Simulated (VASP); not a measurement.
A run of VASP 6.6.1 is set up as follows.

INCAR

```
SYSTEM = Sr2NbGaO6
PREC = Accurate
ENCUT = 600
EDIFF = 1E-6
ISMEAR = 0
SIGMA = 0.01
LREAL = .FALSE.
LASPH = .TRUE.
NELM = 120
ALGO = Normal
ISIF = 2
LWAVE = .FALSE.
LCHARG = .FALSE.
GGA = CA
NBANDS = 52
GGA_COMPAT = .FALSE.
```

KPOINTS

```
Automatic mesh
0
G
  4 4 4
  0 0 0
```

The input POSCAR:

```
Sr2NbGaO6
1.0
    0.0000000000      4.0002040000      4.0002040000
    4.0002040000      0.0000000000      4.0002040000
    4.0002040000      4.0002040000      0.0000000000
Sr Nb Ga O
2 1 1 6
Direct
    0.2500000000      0.2500000000      0.2500000000
    0.7500000000      0.7500000000      0.7500000000
    0.0000000000      0.0000000000      0.0000000000
    0.5000000000      0.5000000000      0.5000000000
    0.7492160000      0.2507840000      0.2507840000
    0.2507840000      0.7492160000      0.7492160000
    0.2507840000      0.2507840000      0.7492160000
    0.7492160000      0.7492160000      0.2507840000
    0.2507840000      0.7492160000      0.2507840000
    0.7492160000      0.2507840000      0.7492160000
```

Potentials or basis: VASP PAW LDA potentials, release 64 (Sr_sv, Nb_sv, Ga_d, O).

Command:

```bash
$ cat potpaw_LDA.64/Sr_sv/POTCAR potpaw_LDA.64/Nb_sv/POTCAR potpaw_LDA.64/Ga_d/POTCAR potpaw_LDA.64/O/POTCAR > POTCAR
$ mpirun -np 1 vasp_std > vasp.out
```

Task: Estimate the largest force.

Result: 0.534 eV/Å.

Task: Estimate the band gap on the k mesh.

Result: 3.11 eV.

Forces on the atoms (eV/Å):
```
Sr   0.000  0.000  0.000
Sr   0.000  0.000  0.000
Nb   0.000  0.000  0.000
Ga   0.000  0.000  0.000
O   -0.534  0.000  0.000
O    0.534  0.000  0.000
O    0.000  0.000 -0.534
O    0.000  0.000  0.534
O    0.000 -0.534  0.000
O    0.000  0.534  0.000
```

Caveat: the cell stands under tension. A k mesh can miss the band edges.

Cost: the LDA single point behind this (10 atoms in its input) took 2.8 min of wall time on one MPI rank of Intel Xeon 8481C. The host was shared with other jobs, which can slow a run.
